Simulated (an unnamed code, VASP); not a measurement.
# MgO: VASP beside the unnamed code

Contents of POSCAR:

```
MgO
1.0
    0.0000000000      2.1229829251      2.1229829251
    2.1229829251      0.0000000000      2.1229829251
    2.1229829251      2.1229829251      0.0000000000
Mg O
1 1
Direct
    0.0000000000      0.0000000000      0.0000000000
    0.5000000000      0.5000000000      0.5000000000
```

Contents of INCAR.step1:

```
PREC = Accurate ; ENCUT = 920
ISMEAR = 0 ; SIGMA = 0.01
LREAL = F ; LASPH = T
NELM = 120 ; NBANDS = 15
GGA = PE ; ALGO = Normal
EDIFF = 1E-5 ; LWAVE = T
LCHARG = F ; GGA_COMPAT = F
```

Contents of INCAR.step2:

```
PREC = Accurate ; ENCUT = 920
EDIFF = 1E-6 ; ISMEAR = 0
SIGMA = 0.01 ; LREAL = F
LASPH = T ; NELM = 120
ALGO = Normal ; ISIF = 2
LWAVE = F ; LCHARG = F
METAGGA = R2SCAN ; LMIXTAU = T
NBANDS = 15 ; ISTART = 1
GGA_COMPAT = F
```

The input KPOINTS:

```
regular mesh
0
Gamma
  8 8 8
```

Input for the unnamed code:

```yaml
crystal:
  lattice:
    - [0.0, 2.1229829251, 2.1229829251]
    - [2.1229829251, 0.0, 2.1229829251]
    - [2.1229829251, 2.1229829251, 0.0]
  atoms:
    - { symbol: Mg, position: [0.0, 0.0, 0.0] }
    - { symbol: O, position: [0.5, 0.5, 0.5] }
kpoints:
  mp_grid: { grid: [8, 8, 8] }
hamiltonian:
  xc: r2scan
scf:
  occupations: { method: fixed }
  n_extra_bands: 4
output:
  forces: true
  stress: true
  eigenvalues: true
```

Alike in both runs: task single point; functional r2SCAN; k mesh 8 × 8 × 8; no spin polarisation.

```csv
,VASP,unnamed code
version,VASP 6.6.1,unnamed code
potentials or method,"VASP PAW PBE potentials, release 64 (Mg_sv, O)","plane waves, PAW"
plane-wave cutoff (eV),920,500
occupations,"gaussian, width 0.01 eV",fixed
valence electrons in the cell,16,16
```

|  | VASP | unnamed code | unnamed code less VASP |
| --- | --- | --- | --- |
| gap on the k mesh at the Fermi level (eV) | 5.41 | 5.39 | -0.018 |
| pressure (GPa) | -4.1 | -4.6 | -0.53 |

VASP's potentials were made for PBE, not for r2SCAN.

Run times:

|  | VASP | unnamed code |
| --- | --- | --- |
| wall time | not given | 0.96 s |
| run on | 1 core | 2 threads |
| processor | Intel Xeon Platinum 8259CL (Skylake/Cascade Lake) | Arm Neoverse V1 |
| launch command | `mpirun -np 1 vasp_std > vasp.out` | `dft run input.yaml --threads 2 --pin off --max-ram 3686MiB --backend cpu --events-out ev --progress --plain --runs-dir out` |

Each run was timed once on a shared host, so it is rough. A run may also have computed things that aren't shown. The unnamed code was a development build. These times show the scale of the cost.
